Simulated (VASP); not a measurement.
# WS2 (R3m) in VASP: further runs, part 2 of 2

VASP 6.6.1. The steps go on from the part before.

## (3) Single point, PBEsol (strain -0.080 along x and y, +0.040 along z)

INCAR reads:

```
SYSTEM = WS2
PREC = Accurate ; ENCUT = 520
EDIFF = 1E-7 ; ISMEAR = 0
SIGMA = 0.05 ; LREAL = .FALSE.
LASPH = .TRUE. ; NELM = 60
ALGO = Normal ; ISIF = 2
LWAVE = .FALSE. ; LCHARG = .FALSE.
GGA = PS ; NBANDS = 20
```

KPOINTS reads:

```
Automatic mesh
0
G
  12 12 12
  0 0 0
```

POSCAR reads:

```
WS2
1.0
    1.4526803535      0.8387053932      6.4098632000
   -1.4526803535      0.8387053932      6.4098632000
    0.0000000000     -1.6774107863      6.4098632000
W S
1 2
Direct
    0.0000000000      0.0000000000      0.0000000000
    0.7503000000      0.7503000000      0.7503000000
    0.5810000000      0.5810000000      0.5810000000
```

Potentials or basis: VASP PAW PBE potentials, release 64 (W_sv, S).

Run with:

```sh
$ cat potpaw_PBE.64/W_sv/POTCAR potpaw_PBE.64/S/POTCAR > POTCAR
$ mpirun -np 1 vasp_std > vasp.out
```

OUTCAR:

```text
SYSTEM = WS2
   PREC = Accurate
   ENCUT = 520
   EDIFF = 1E-7
   ISMEAR = 0
   LREAL = .FALSE.
   LASPH = .TRUE.
   NELM = 60
   ISIF = 2
   GGA = PS

 ion  position               nearest neighbor table
   1  0.000  0.000  0.000-   2 2.32   2 2.32   2 2.32   3 2.35   3 2.35   3 2.35
   2  0.750  0.750  0.750-   1 2.32   1 2.32   1 2.32
   3  0.581  0.581  0.581-   1 2.35   1 2.35   1 2.35

  LATTYP: Found a trigonal (rhomboedric) cell.
 ALAT       =     6.6257115232
 COS(alpha) =     0.9038597880

  Lattice vectors:

 A1 = (   1.4526803535,   0.8387053932,   6.4098632000)
 A2 = (  -1.4526803535,   0.8387053932,   6.4098632000)
 A3 = (   0.0000000000,  -1.6774107863,   6.4098632000)

Analysis of symmetry for initial positions (statically):
=====================================================================
 Subroutine PRICEL returns:
 Original cell was already a primitive cell.

 Routine SETGRP: Setting up the symmetry group for a
 trigonal (rhombohedral) supercell.

 Subroutine GETGRP returns: Found  6 space group operations
 (whereof  6 operations were pure point group operations)
[... 164 lines left out ...]

  energy without entropy =      -24.53181329  energy(sigma->0) =      -24.53181329

 E-fermi :   8.6523     XC(G=0): -11.7231

 val. band max:        8.2733662377   @ k =  -0.1667   0.5000   0.1667
 cond. band min:       9.4904726713   @ k =  -0.1667   0.1667   0.0000
 fundamental gap:      1.2171064336
 Fermi energy:         8.6523436573

 k-point     1 :       0.0000    0.0000    0.0000
  band No.  band energies     occupation
      1     -65.2090      2.00000
      2     -29.7439      2.00000
      3     -29.1572      2.00000
      4     -29.1572      2.00000
      5      -7.6416      2.00000
      6      -5.6545      2.00000
[... 541 lines left out ...]
     19      17.9314      0.00000
     20      18.0270      0.00000

 [... further k-points ...]

------------------------ aborting loop because EDIFF is reached ----------------------------------------

  FORCE on cell =-STRESS in cart. coord.  units (eV):
  Direction    XX          YY          ZZ          XY          YZ          ZX
  --------------------------------------------------------------------------------------
  -------------------------------------------------------------------------------------
  Total       10.1914773     10.1914773      2.8404477      0.0000000      0.0000000      0.0000000
  in kB      348.4722609    348.4722610     97.1220575      0.0000000      0.0000000      0.0000000
  external PRESSURE =     264.6888598 kB  Pullay stress =       0.0000000 kB

 VOLUME and BASIS-vectors are now :
 -----------------------------------------------------------------------------
  energy-cutoff  :      520.00
  volume of cell :       46.86
      direct lattice vectors                 reciprocal lattice vectors
     1.452680353  0.838705393  6.409863200     0.344191342  0.198718964  0.052003190
    -1.452680353  0.838705393  6.409863200    -0.344191342  0.198718964  0.052003190
     0.000000000 -1.677410786  6.409863200     0.000000000 -0.397437928  0.052003190

 POSITION                                       TOTAL-FORCE (eV/Angst)
 -----------------------------------------------------------------------------------
      0.00000      0.00000      0.00000         0.000000     -0.000000     -0.786500
      0.00000      0.00000     14.42796         0.000000      0.000000      1.188540
      0.00000      0.00000     11.17239         0.000000     -0.000000     -0.402040
 -----------------------------------------------------------------------------------
    total drift:                                0.000000     -0.000000      0.000081

  FREE ENERGIE OF THE ION-ELECTRON SYSTEM (eV)
  ---------------------------------------------------
  free  energy   TOTEN  =       -24.5318132867 eV

  energy  without entropy=      -24.5318132867  energy(sigma->0) =      -24.53181329
```

OSZICAR:

```text
N       E                     dE             d eps       ncg     rms          rms(c)
DAV:   1     0.204037568939E+03    0.20404E+03   -0.13222E+04  7560   0.132E+03
DAV:   2    -0.152023963176E+02   -0.21924E+03   -0.21188E+03  8752   0.356E+02
DAV:   3    -0.254445392758E+02   -0.10242E+02   -0.10134E+02  9504   0.718E+01
DAV:   4    -0.255860996395E+02   -0.14156E+00   -0.14145E+00  9164   0.904E+00
DAV:   5    -0.255883443116E+02   -0.22447E-02   -0.22446E-02  9396   0.120E+00    0.357E+01
DAV:   6    -0.247093897637E+02    0.87895E+00   -0.26400E+00  8780   0.122E+01    0.157E+01
DAV:   7    -0.245826662622E+02    0.12672E+00   -0.11298E+00  8208   0.583E+00    0.473E+00
DAV:   8    -0.245351306474E+02    0.47536E-01   -0.33251E-01  8496   0.366E+00    0.175E+00
DAV:   9    -0.245327079581E+02    0.24227E-02   -0.17398E-02  9492   0.854E-01    0.881E-01
DAV:  10    -0.245318741839E+02    0.83377E-03   -0.82850E-03  8736   0.651E-01    0.112E-01
DAV:  11    -0.245318020211E+02    0.72163E-04   -0.69990E-04  8472   0.192E-01    0.491E-02
DAV:  12    -0.245318093523E+02   -0.73312E-05   -0.40386E-05  9276   0.490E-02    0.174E-02
DAV:  13    -0.245318132927E+02   -0.39404E-05   -0.44270E-06  8356   0.152E-02    0.907E-03
DAV:  14    -0.245318132867E+02    0.59845E-08   -0.54814E-07  9596   0.480E-03
   1 F= -.24531813E+02 E0= -.24531813E+02  d E =-.391092E-28
```

stdout:

```text
POSCAR found type information on POSCAR W S
 POSCAR found :  2 types and       3 ions
 scaLAPACK will be used
 -----------------------------------------------------------------------------
|                                                                             |
|                                                                             |
|     You enforced a specific xc type in the INCAR file but a different       |
|     I HOPE YOU KNOW WHAT YOU ARE DOING!                                     |
|                                                                             |
 -----------------------------------------------------------------------------

 LDA part: xc-table for (Slater+PW92), standard interpolation
 POSCAR, INCAR and KPOINTS ok, starting setup
 FFT: planning ... GRIDC
 FFT: planning ... GRID_SOFT
 FFT: planning ... GRID
 WAVECAR not read
 entering main loop
```

Run time: 5 min. Hardware: 1 thread of Intel Xeon 6975P-C (Granite Rapids), shared host; peak memory 0.45 GiB.

Results:

```yaml
Free_energy: -24.5318 eV
Pressure: 26.5 GPa
Largest_force: 1.189 eV/Å
Band_gap_on_the_k_mesh: 1.22 eV (least direct gap 2.08 eV)
```

Forces in eV/Å, atoms in the order of the input:
```
W    0.000  0.000 -0.786
S    0.000  0.000  1.189
S    0.000  0.000 -0.402
```

Levels at points of the mesh, in eV from the valence-band top:
| k point | band 9 | band 10 | band 11 | band 12 | band 13 | band 14 | band 15 | band 16 | band 17 | band 18 |
| --- | --- | --- | --- | --- | --- | --- | --- | --- | --- | --- |
| (0.00, 0.00, 0.00) | -2.36 | -1.98 | -1.75 | -0.74 | -0.74 | 3.74 | 3.74 | 3.91 | 3.91 | 7.08 |
| (0.50, 0.00, 0.00) | -5.21 | -3.21 | -2.61 | -1.29 | -0.37 | 3.26 | 4.45 | 4.50 | 5.16 | 6.61 |
| (0.50, 0.50, 0.00) | -4.98 | -3.18 | -3.16 | -0.96 | -0.52 | 3.54 | 4.19 | 4.47 | 5.57 | 6.93 |
| (0.50, 0.50, 0.50) | -2.37 | -2.37 | -0.72 | -0.72 | -0.29 | 3.74 | 3.74 | 3.89 | 3.89 | 7.14 |

Caveat: the cell differs from its parent crystal (strain -0.080 along x and y, +0.040 along z); the stress differs along the axes, from 10 to 35 GPa; the PAW data sets were made with another functional, which shifts forces and pressure a little; spin-orbit coupling is left out, which moves the levels of the heavy elements.

## (4) Single point, PBEsol (strain -0.040 along x and y, -0.040 along z)

INCAR reads:

```
SYSTEM = WS2
PREC = Accurate ; ENCUT = 520
EDIFF = 1E-6 ; ISMEAR = 0
SIGMA = 0.05 ; LREAL = .FALSE.
LASPH = .TRUE. ; NELM = 80
ALGO = Normal ; ISIF = 2
LWAVE = .FALSE. ; LCHARG = .TRUE.
GGA = PS ; LELF = .TRUE.
LVHAR = .TRUE. ; NBANDS = 20
```

KPOINTS is that of step 3.

POSCAR reads:

```
WS2
1.0
    1.5158403689      0.8751708450      5.9167968000
   -1.5158403689      0.8751708450      5.9167968000
    0.0000000000     -1.7503416901      5.9167968000
W S
1 2
Direct
    0.0000000000      0.0000000000      0.0000000000
    0.7503000000      0.7503000000      0.7503000000
    0.5810000000      0.5810000000      0.5810000000
```

Run with:

```sh
$ cat potpaw_PBE.64/W_sv/POTCAR potpaw_PBE.64/S/POTCAR > POTCAR
$ mpirun -np 1 vasp_std > vasp.out
```

It took 3.2 min on 1 thread of Intel Xeon 6975P-C (Granite Rapids), shared host; peak memory 0.42 GiB.

It converged, with:

```
Free energy            : -24.8197 eV
Pressure               : 26.3 GPa
Largest force          : 2.936 eV/Å
Band gap on the k mesh : 0.85 eV (least direct gap 2.20 eV)
```

Forces on the atoms (eV/Å):
```
W    0.000  0.000 -0.792
S    0.000  0.000  2.936
S    0.000  0.000 -2.143
```

Stress tensor (GPa, compression positive):
```
25.15  0.00  0.00
 0.00 25.15  0.00
 0.00  0.00 28.55
```

Levels at points of the mesh, in eV from the valence-band top:
```
           k point  band 9  band 10  band 11  band 12  band 13  band 14  band 15  band 16  band 17  band 18
(0.00, 0.00, 0.00)   -4.19    -2.68    -2.68    -1.87    -1.59     2.31     2.31     2.90     2.90     5.09
(0.50, 0.00, 0.00)   -6.11    -4.84    -2.87    -2.13    -1.97     2.58     2.75     3.74     4.26     4.52
(0.50, 0.50, 0.00)   -5.79    -4.75    -3.66    -2.22    -1.86     2.52     2.88     3.39     4.98     5.10
(0.50, 0.50, 0.50)   -4.21    -4.21    -2.64    -2.64     0.00     2.46     2.46     2.69     2.69     5.09
```

Caveat: the cell differs from its parent crystal (strain -0.040 along x and y, -0.040 along z); the cell stands under pressure; the PAW data sets were made with another functional, which shifts forces and pressure a little; spin-orbit coupling is left out, which moves the levels of the heavy elements. A k mesh can miss the band edges.

## (5) Single point, PBEsol (strain -0.080 along x and y, +0.080 along z)

INCAR reads:

```
ALGO = Normal
EDIFF = 1E-6
ENCUT = 520
GGA = PS
ISIF = 2
ISMEAR = 0
LASPH = True
LCHARG = False
LREAL = False
LWAVE = False
NBANDS = 20
NELM = 60
PREC = Accurate
SIGMA = 0.05
```

KPOINTS reads:

```
k-points
0
Gamma
  12 12 12
```

POSCAR reads:

```
WS2
1.0
    1.4526803535      0.8387053932      6.6563964000
   -1.4526803535      0.8387053932      6.6563964000
    0.0000000000     -1.6774107863      6.6563964000
W S
1 2
Direct
    0.0000000000      0.0000000000      0.0000000000
    0.7503000000      0.7503000000      0.7503000000
    0.5810000000      0.5810000000      0.5810000000
```

Run with:

```sh
$ cat potpaw_PBE.64/W_sv/POTCAR potpaw_PBE.64/S/POTCAR > POTCAR
$ mpirun -np 1 vasp_std > vasp.out
```

Run time: 6 min. Hardware: 1 thread of Intel Xeon 6975P-C (Granite Rapids), shared host; peak memory 0.5 GiB.

Results (log left out):

* Free energy: -24.5514 eV
* Pressure: 16.6 GPa
* Largest force: 0.893 eV/Å
* Band gap on the k mesh: 1.03 eV (least direct gap 1.75 eV)

Forces in eV/Å, atoms in the order of the input:
```
W    0.000  0.000 -0.691
S    0.000  0.000 -0.203
S    0.000  0.000  0.893
```

Stress tensor (GPa, compression positive):
```
27.90  0.00  0.00
 0.00 27.90  0.00
 0.00  0.00 -5.96
```

Levels at points of the mesh, in eV from the valence-band top:
```tsv
k point	band 10	band 11	band 12	band 13	band 14	band 15	band 16	band 17
(0.00, 0.00, 0.00)	-1.99	-1.95	-0.38	-0.38	3.65	3.65	3.85	3.85
(0.50, 0.00, 0.00)	-2.83	-2.76	-1.30	-0.20	3.05	4.26	4.57	4.91
(0.50, 0.50, 0.00)	-3.22	-2.79	-1.01	-0.33	3.32	3.97	4.56	5.21
(0.50, 0.50, 0.50)	-1.99	-0.69	-0.37	-0.37	3.60	3.60	3.88	3.88
```

Caveat: the cell differs from its parent crystal (strain -0.080 along x and y, +0.080 along z); the stress differs along the axes, from -6 to 28 GPa; the PAW data sets were made with another functional, which shifts forces and pressure a little; spin-orbit coupling is left out, which moves the levels of the heavy elements. A k mesh can miss the band edges.

## (6) The runs side by side

| cell | gap on the mesh (eV) | pressure (GPa) | largest force (eV/Å) |
| --- | --- | --- | --- |
| a = 5.934 Å, angles 29.6°, 3 atoms | 0.41 | 39.6 | 4.73 |
| a = 6.626 Å, angles 25.3°, 3 atoms | 1.22 | 26.5 | 1.19 |
| a = 6.170 Å, angles 28.4°, 3 atoms | 0.85 | 26.3 | 2.94 |
| a = 6.864 Å, angles 24.4°, 3 atoms | 1.03 | 16.6 | 0.89 |

Alike in all rows: task single point; level PBEsol; potentials or basis VASP PAW PBE potentials, release 64 (W_sv, S); no spin polarisation; k mesh 12 × 12 × 12; cutoff (eV) 520; smearing gaussian 0.05 eV.

Caveats: the PAW data sets were made with another functional, which shifts forces and pressure a little; spin-orbit coupling is left out, which moves the levels of the heavy elements; the stress differs along the axes, from 35 to 49 GPa (at least some runs); the stress differs along the axes, from 10 to 35 GPa (at least some runs); the cell stands under pressure (at least some runs); the stress differs along the axes, from -6 to 28 GPa (at least some runs).

Absolute energies hang on the potentials; compare differences alone.
